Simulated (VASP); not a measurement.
A run of VASP 6.6.1 is set up as follows.

File POSCAR:

```
GaN
1.0
    1.1899881967      2.9749704919      2.9749704919
    2.9749704919      1.1899881967      2.9749704919
    2.9749704919      2.9749704919      1.1899881967
Ga N
1 1
Direct
    0.0000000000      0.0000000000      0.0000000000
    0.7500000000      0.7500000000      0.7500000000
```

The input INCAR.step1:

```
PREC     = Accurate       # precision mode
ENCUT    = 520            # plane-wave cutoff, eV
ISMEAR   = 0              # smearing method
SIGMA    = 0.05           # smearing width, eV
LREAL    = False          # projectors in reciprocal space
LASPH    = True           # aspherical terms in the spheres
NELM     = 100            # most SCF steps
NBANDS   = 16             # bands
GGA      = PE             # functional
ALGO     = Normal         # electronic algorithm
EDIFF    = 1E-4           # SCF threshold, eV
LWAVE    = True           # write WAVECAR
LCHARG   = False          # write CHGCAR
```

INCAR.step2

```
PREC     = Accurate       # precision mode
ENCUT    = 520            # plane-wave cutoff, eV
EDIFF    = 1E-6           # SCF threshold, eV
ISMEAR   = 0              # smearing method
SIGMA    = 0.05           # smearing width, eV
LREAL    = False          # projectors in reciprocal space
LASPH    = True           # aspherical terms in the spheres
NELM     = 100            # most SCF steps
ALGO     = Normal         # electronic algorithm
ISIF     = 2              # what is computed and relaxed
LWAVE    = False          # write WAVECAR
LCHARG   = True           # write CHGCAR
METAGGA  = R2SCAN         # meta-GGA
LMIXTAU  = True         
LELF     = True           # ELF
LVHAR    = True         
NBANDS   = 16             # bands
ISTART   = 1
```

KPOINTS

```
Automatic mesh
0
Gamma
  12 12 12
```

Potentials or basis: VASP PAW PBE potentials, release 64 (Ga_d, N).

Command:

```sh
$ cat potpaw_PBE.64/Ga_d/POTCAR potpaw_PBE.64/N/POTCAR > POTCAR
$ cp INCAR.step1 INCAR
$ mpirun -np 1 vasp_std > vasp.out
$ cp INCAR.step2 INCAR
$ mpirun -np 1 vasp_std > vasp.out
```

Question: Predict the pressure.

Answer: 69.5 GPa.

Question: What does it give for the largest force?

Answer: 2.557 eV/Å.

Question: What does it give for the band gap on the k mesh?

Answer: Zero (band 9 reaches 7.02 eV, above the bottom of band 10 at 5.10 eV).

Forces in eV/Å, atoms in the order of the input:
```
Ga  -1.476 -1.476 -1.476
N    1.476  1.476  1.476
```

Caveat: the PAW data sets were made with another functional, which shifts forces and pressure a little.

Timing: the r2SCAN single point behind this (2 atoms in its input) took 7.2 min on one MPI rank of Intel Xeon Platinum 8488C (Sapphire Rapids). The host was shared, so the time is rough.
